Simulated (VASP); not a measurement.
A run of VASP 6.6.1:

The input INCAR:

```
ALGO = Normal
EDIFF = 1E-6
ENCUT = 520
GGA = PE
ISIF = 2
ISMEAR = -1
LASPH = T
LCHARG = F
LREAL = F
LWAVE = F
NBANDS = 12
NELM = 80
PREC = Accurate
SIGMA = 0.05
```

KPOINTS

```
k-points
0
Gamma
  15 15 15
```

File POSCAR:

```
In
1.0
    0.0000000000      2.3956139017      2.3956139017
    2.3956139017      0.0000000000      2.3956139017
    2.3956139017      2.3956139017      0.0000000000
In
1
Direct
    0.0000000000      0.0000000000      0.0000000000
```

Potentials or basis: VASP PAW PBE potentials, release 64 (In_d).

Run with:

```sh
$ cat potpaw_PBE.64/In_d/POTCAR > POTCAR
$ mpirun -np 1 vasp_std > vasp.out
```

Hardware: 1 thread of Intel(R) Xeon(R) 6975P-C (Granite Rapids) (shared host).

Question: Estimate the wall time of this run.

Answer: Wall time 14 s on 1 thread of Intel(R) Xeon(R) 6975P-C (Granite Rapids), with other jobs on the host, peak memory 0.17 GiB. Counts: scf iterations 10, k points 120.
